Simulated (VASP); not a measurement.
# MoH6 (P-31m) in VASP: relaxation of cell and atoms with PBE

Aim: the relaxation of cell and atoms of MoH6 with PBE.

Everything below comes from runs of VASP 6.6.1. Logs are shortened: lines on timing, memory, paths and dates and some standing lists are left out, and cuts for length are marked.

**1. The cell of the first run**

It takes space group P-31m (No. 162, trigonal). Conventional cell: a = 4.492 Å, b = 4.492 Å, c = 4.163 Å, α = 90.00°, β = 90.00°, γ = 120.00°. Within 2.7 Å of H (site symmetry m) lie 1 Mo at 1.84 Å and 12 H at 2.49 to 2.65 Å. Mo (site symmetry -3m) has 6 H at 1.84 Å within 2.4 Å.

The cell was generated, and may not be a known phase.

**2. Relaxation of cell and atoms, PBE**

INCAR

```
  PREC = Accurate
  ENCUT = 500
  EDIFF = 1E-7
  ISMEAR = 0
  SIGMA = 0.15
  LREAL = F
  LASPH = T
  NELM = 120
  ALGO = Normal
  ISIF = 3
  LWAVE = F
  LCHARG = F
  GGA = PE
  IBRION = 2
  NSW = 36
  EDIFFG = -0.08
  GGA_COMPAT = F
  NELMIN = 4
```

KPOINTS

```
Automatic mesh
0
Gamma
  3 3 3
```

POSCAR

```
MoH6
1.0
    4.4921549200      0.0000000000      0.0000000000
   -2.2460774600      3.8903202800      0.0000000000
    0.0000000000      0.0000000000      4.1628270000
H Mo
6 1
Direct
    0.6688615100      0.6688615100      0.2607338700
    0.0000000000      0.6688615100      0.7392661300
    0.6688615100      0.0000000000      0.7392661300
    0.3311384900      0.3311384900      0.7392661300
    0.0000000000      0.3311384900      0.2607338700
    0.3311384900      0.0000000000      0.2607338700
    0.0000000000      0.0000000000      0.0000000000
```

Potentials or basis: VASP PAW PBE potentials, release 64 (H, Mo_sv).

Launch:

```
cat potpaw_PBE.64/H/POTCAR potpaw_PBE.64/Mo_sv/POTCAR > POTCAR
mpirun -np 1 vasp_std > vasp.out
```

OUTCAR:

```text
PREC = Accurate
   ENCUT = 500
   EDIFF = 1E-7
   ISMEAR = 0
   LREAL = F
   LASPH = T
   NELM = 120
   ISIF = 3
   GGA = PE
   IBRION = 2
   NSW = 36
   EDIFFG = -0.08
   NELMIN = 4

 ion  position               nearest neighbor table
   1  0.669  0.669  0.261-   7 1.84
   2  0.000  0.669  0.739-   7 1.84
   3  0.669  0.000  0.739-   7 1.84
   4  0.331  0.331  0.739-   7 1.84
   5  0.000  0.331  0.261-   7 1.84
   6  0.331  0.000  0.261-   7 1.84
   7  0.000  0.000  0.000-   3 1.84   6 1.84   1 1.84   4 1.84   5 1.84   2 1.84

  LATTYP: Found a hexagonal cell.
 ALAT       =     4.4921549200
 C/A-ratio  =     0.9266882096

  Lattice vectors:

 A1 = (   4.4921549200,   0.0000000000,   0.0000000000)
 A2 = (  -2.2460774600,   3.8903202800,   0.0000000000)
 A3 = (   0.0000000000,   0.0000000000,   4.1628270000)

Analysis of symmetry for initial positions (statically):
=====================================================================
 Subroutine PRICEL returns:
 Original cell was already a primitive cell.

 Routine SETGRP: Setting up the symmetry group for a
 hexagonal supercell.

 Subroutine GETGRP returns: Found 12 space group operations
 (whereof 12 operations were pure point group operations)
 out of a pool of 24 trial point group operations.

The static configuration has the point symmetry D_3d.

Analysis of symmetry for dynamics (positions and initial velocities):
=====================================================================
 Subroutine PRICEL returns:
 Original cell was already a primitive cell.

 Routine SETGRP: Setting up the symmetry group for a
 hexagonal supercell.

 Subroutine GETGRP returns: Found 12 space group operations
 (whereof 12 operations were pure point group operations)
 out of a pool of 24 trial point group operations.

The dynamic configuration has the point symmetry D_3d.

 Subroutine INISYM returns: Found 12 space group operations
 (whereof 12 operations are pure point group operations),
 and found     1 'primitive' translations

----------------------------------------------------------------------------------------

                                     Primitive cell

  volume of cell :      72.7492

  direct lattice vectors                    reciprocal lattice vectors
     4.492154920  0.000000000  0.000000000     0.222610310  0.128524122  0.000000000
    -2.246077460  3.890320280  0.000000000     0.000000000  0.257048245  0.000000000
     0.000000000  0.000000000  4.162827000     0.000000000  0.000000000  0.240221369

  length of vectors
     4.492154920  4.492154921  4.162827000     0.257048245  0.257048245  0.240221369

  position of ions in fractional coordinates (direct lattice)
     0.668861510  0.668861510  0.260733870
     0.000000000  0.668861510  0.739266130
     0.668861510  0.000000000  0.739266130
     0.331138490  0.331138490  0.739266130
     0.000000000  0.331138490  0.260733870
     0.331138490  0.000000000  0.260733870
     0.000000000  0.000000000  0.000000000

  ion indices of the primitive-cell ions
   primitive index   ion index
                 1           1
                 2           2
                 3           3
                 4           4
                 5           5
                 6           6
                 7           7

----------------------------------------------------------------------------------------

 KPOINTS: Automatic mesh

Automatic generation of k-mesh.
 Grid dimensions read from file:
 generate k-points for:    3    3    3

 Generating k-lattice:

  Cartesian coordinates                     Fractional coordinates (reciprocal lattice)
     0.074203437  0.042841374  0.000000000     0.333333333  0.000000000  0.000000000
     0.000000000  0.085682748  0.000000000     0.000000000  0.333333333  0.000000000
     0.000000000  0.000000000  0.080073790     0.000000000  0.000000000  0.333333333

  Length of vectors
     0.085682748  0.085682748  0.080073790

  Shift w.r.t. Gamma in fractional coordinates (k-lattice)
     0.000000000  0.000000000  0.000000000

 Subroutine IBZKPT returns following result:
 ===========================================

 Found      7 irreducible k-points:

 Following reciprocal coordinates:
            Coordinates               Weight
  0.000000  0.000000  0.000000      1.000000
  0.333333  0.000000  0.000000      6.000000
  0.333333  0.333333  0.000000      2.000000
  0.000000  0.000000  0.333333      2.000000
  0.333333  0.000000  0.333333     12.000000
  0.333333  0.333333  0.333333      2.000000
 -0.333333 -0.333333  0.333333      2.000000
   k-points           NKPTS =      7   k-points in BZ     NKDIM =      7   number of bands    NBANDS=     14
   number of dos      NEDOS =    301   number of ions     NIONS =      7
   total plane-waves  NPLWV =  38880
   dimension x,y,z NGX =    36 NGY =   36 NGZ =   30
   dimension x,y,z NGXF=    72 NGYF=   72 NGZF=   60
   ions per type =               6   1
   NGX,Y,Z   is equivalent  to a cutoff of  13.32, 13.32, 11.98 a.u.
   NGXF,Y,Z  is equivalent  to a cutoff of  26.65, 26.65, 23.96 a.u.
 SYSTEM =  unknown system
   PREC   = accura    normal or accurate (medium, high low for compatibility)
   ISTART =      0    job   : 0-new  1-cont  2-samecut
   ICHARG =      2    charge: 1-file 2-atom 10-const
   ISPIN  =      1    spin polarized calculation?
   LNONCOLLINEAR =      F non collinear calculations
   LSORBIT =      F    spin-orbit coupling
   LASPH  =      T    aspherical Exc in radial PAW
   ENCUT  =  500.0 eV  36.75 Ry    6.06 a.u.   8.19  8.19  7.59*2*pi/ulx,y,z
   NELM   =    120;   NELMIN=  4; NELMDL= -5     # of ELM steps
   EDIFF  = 0.1E-06   stopping-criterion for ELM
   LREAL  =      F    real-space projection
   EDIFFG = -.8E-01   stopping-criterion for IOM
   NSW    =     36    number of steps for IOM
   IBRION =      2    ionic relax: 0-MD 1-quasi-New 2-CG
   NFREE  =      1    steps in history (QN), initial steepest desc. (CG)
   ISIF   =      3    stress and relaxation
   ISYM   =      2    0-nonsym 1-usesym 2-fastsym
   POTIM  = 0.5000    time-step for ionic-motion
   TEBEG  =    0.0;   TEEND  =   0.0 temperature during run
   PSTRESS=    0.0 pullay stress
   NELECT =      20.0000    total number of electrons
   NUPDOWN=      -1.0000    fix difference up-down
   EMIN   =  10.00;   EMAX   =-10.00  energy-range for DOS
   EFERMI =   0.00;   METHOD = LEGACY
   ISMEAR =     0;   SIGMA  =   0.15  broadening in eV -4-tet -1-fermi 0-gaus
   EFERMI_NEDOS =   21; number of points for ismear=-14 and -15
   IALGO  =     38    algorithm
   IMIX   =      4    mixing-type and parameters
     AMIX     =   0.40;   BMIX     =  1.00
     AMIX_MAG =   1.60;   BMIX_MAG =  1.00
  volume/ion in A,a.u.               =      10.39        70.13
  Fermi-wavevector in a.u.,A,eV,Ry     =   1.064491  2.011596 15.417322  1.133141
  Thomas-Fermi vector in A             =   2.200011
   LORBIT       =      0    0 simple, 1 ext, 2 COOP (PROOUT), +10 PAW based schemes
   GGA     = PE    functional components
   LHFCALC =     F    Hartree Fock is set to
   AEXX    =    0.0000 exact exchange contribution
   IVDW    =     0    specifies the selected vdW correction
   LEPSILON=     F    determine dielectric tensor
   LRPA    =     F    only Hartree local field effects (RPA)
 conjugate gradient relaxation of ions
 non-spin polarized calculation
 Gauss-broadening in eV      SIGMA  =   0.15
  energy-cutoff  :      500.00
  volume of cell :       72.75
 maximum number of plane-waves:      1866
 NGX is ok and might be reduce to    36

--------------------------------------- Ionic step        1  -------------------------------------------

 number of electron      19.9999998 magnetization

 Free energy of the ion-electron system (eV)
  ---------------------------------------------------
  ext. energy  EPLUGINS =         0.00000000
  ---------------------------------------------------
  free energy    TOTEN  =       -22.45620705 eV

  energy without entropy =      -22.36505363  energy(sigma->0) =      -22.41063034

 E-fermi :  -0.4473     XC(G=0):  -8.4112

 val. band max:       -0.4940436472   @ k =   0.3333   0.0000   0.3333
 cond. band min:      -0.4279463605   @ k =   0.3333   0.0000   0.3333
 fundamental gap:      0.0660972867
 Fermi energy:        -0.4472924123

 k-point     1 :       0.0000    0.0000    0.0000
  band No.  band energies     occupation
      1     -61.7489      2.00000
      2     -35.7793      2.00000
      3     -35.7793      2.00000
      4     -35.7280      2.00000
      5      -6.5941      2.00000
      6      -3.5834      2.00000
      7      -3.5834      2.00000
      8      -1.0643      2.00000
      9      -0.8152      1.99948
     10      -0.4023      0.67152
     11      -0.4023      0.67152
     12       0.0596      0.00000
[... 585 lines left out ...]
 k-point     7 :      -0.3333   -0.3333    0.3333
  band No.  band energies     occupation
      1     -51.2557      2.00000
      2     -25.7463      2.00000
      3     -25.7463      2.00000
      4     -25.5887      2.00000
      5      -0.6392      2.00000
      6      -0.6392      2.00000
      7       5.3227      2.00000
      8       5.3227      2.00000
      9       5.5937      2.00000
     10       9.0794      2.00000
     11      12.1440      0.00000
     12      12.1440      0.00000
     13      14.2334      0.00000
     14      14.4329      0.00000

[... ionic steps 4 to 23 ...]

--------------------------------------- Ionic step       24  -------------------------------------------

 number of electron      20.0000000 magnetization

------------------------ aborting loop because EDIFF is reached ----------------------------------------

  FORCE on cell =-STRESS in cart. coord.  units (eV):
  Direction    XX          YY          ZZ          XY          YZ          ZX
  --------------------------------------------------------------------------------------
  -------------------------------------------------------------------------------------
  Total        0.8510847      0.8510847     -0.1996126      0.0000000      0.0000000      0.0000000
  in kB       40.9850016     40.9850016     -9.6125857      0.0000000      0.0000000      0.0000000
  external PRESSURE =      24.1191392 kB  Pullay stress =       0.0000000 kB
[... 67 lines left out ...]
  energy  without entropy=      -28.0272430859  energy(sigma->0) =      -28.03037889

--------------------------------------- Ionic step       26  -------------------------------------------

 number of electron      20.0000000 magnetization

 Free energy of the ion-electron system (eV)
  ---------------------------------------------------
  ext. energy  EPLUGINS =         0.00000000
  ---------------------------------------------------
  free energy    TOTEN  =       -28.03612532 eV

  energy without entropy =      -28.02985139  energy(sigma->0) =      -28.03298835

 E-fermi :   7.3741     XC(G=0): -11.9247

 val. band max:        6.4945108284   @ k =  -0.3333  -0.3333   0.3333
 cond. band min:       7.3741191800   @ k =   0.0000   0.0000   0.0000
 fundamental gap:      0.8796083515
 Fermi energy:         7.3740982718

 k-point     1 :       0.0000    0.0000    0.0000
  band No.  band energies     occupation
      1     -54.1777      2.00000
      2     -28.3741      2.00000
      3     -28.3741      2.00000
      4     -27.9746      2.00000
      5      -6.0163      2.00000
      6       1.5066      2.00000
      7       1.5066      2.00000
      8       4.0950      2.00000
      9       4.7690      2.00000
     10       7.3741      0.99984
     11       7.3741      0.99984
     12      12.7734      0.00000
[... 136 lines left out ...]
  FREE ENERGIE OF THE ION-ELECTRON SYSTEM (eV)
  ---------------------------------------------------
  free  energy   TOTEN  =       -28.0361253197 eV

  energy  without entropy=      -28.0298513851  energy(sigma->0) =      -28.03298835

 reached required accuracy - stopping structural energy minimisation
```

It took 2.9 min on 1 thread of Intel Xeon 8481C, shared host; peak memory 0.21 GiB.

Results:

| Item | Value |
| --- | --- |
| Free energy | -28.0361 eV |
| Relaxed volume | 4.82 Å³/atom |
| Relaxed cell | a = 3.455 Å, b = 3.455 Å, c = 3.262 Å, α = 90.00°, β = 90.00°, γ = 120.00° |
| Space group after relaxing (to 0.1 Å) | P6/mmm (No. 191) |
| Energy gained by relaxing | 797.1 meV/atom |
| Ionic steps | 26 |
| Pressure after relaxing | 0.1 GPa |
| Largest force after relaxing | 0.052 eV/Å |
| Band gap on the k mesh | zero (filled and empty bands touch) |

Forces on the atoms (eV/Å):
```
H    0.021  0.037 -0.030
H   -0.021  0.037  0.030
H    0.043  0.000  0.030
H   -0.021 -0.037  0.030
H    0.021 -0.037 -0.030
H   -0.043  0.000 -0.030
Mo   0.000  0.000  0.000
```

Stress tensor (GPa, compression positive):
```
 0.36  0.00  0.00
 0.00  0.36  0.00
 0.00  0.00 -0.38
```

The path:
```
step  energy change (eV)  largest force (eV/Å)  pressure (GPa)  volume (Å³)
   1              0.0000                0.1870           -9.54        72.75
   2             -0.3473                0.6711           -6.89        66.43
   3             -0.6437                1.6452           -0.89        57.74
   4             -0.0154                4.3128           27.00        42.71
   5             -0.6525                2.0366            2.08        55.03
   6             -0.7970                2.1120            2.35        53.47
   7             -1.2410                2.3297            4.00        48.94
   8             -2.0636                2.7692           12.24        40.68
   9             -1.8920                3.5568           81.35        27.04
  10             -2.3342                3.3912           38.58        32.63
  11             -2.7593                3.0379           38.89        31.64
  12             -3.5780                2.1120           46.09        28.81
  13             -2.7114                1.0645          103.58        23.65
  14             -3.6293                1.7755           56.52        27.30
  15             -4.0468                1.5493           43.56        28.31
  16             -4.8265                1.0465           12.99        31.48
  17             -4.8435                0.6491          -19.39        38.51
  18             -5.0454                0.7513           -7.92        35.11
  19             -5.0480                0.7763           -5.75        34.63
  20             -5.1258                0.7441           -5.20        34.43
  21             -5.3276                0.6194           -2.89        33.85
  22             -5.5288                0.2090            5.14        32.70
  23             -5.5294                0.1604            6.10        32.60
  24             -5.5709                0.0640            2.41        33.27
  25             -5.5773                0.0841            0.47        33.68
  26             -5.5799                0.0523            0.11        33.73
```

Final structure:
```
H Mo
1.0
     3.45535    0.00000    0.00000
    -1.72768    2.99242    0.00000
     0.00000    0.00000    3.26219
H Mo
6 1
Cartesian
  0.8607 1.4908 0.8296
  2.5946 1.4908 2.4326
  -0.0062 2.9924 2.4326
  0.8669 1.5016 2.4326
  -0.8669 1.5016 0.8296
  1.7339 0.0000 0.8296
  -1.7277 2.9924 0.0000
```

Caveat: the k points lie up to 0.70 Å⁻¹ apart in the final cell; the volume moved by over 15 % at a fixed basis, so the end points are rough; the relaxation stopped at a loose force limit of 0.08 eV/Å, so its end isn't a converged minimum.

The gap in the log of VASP goes by the Fermi energy; the results here count the filled bands.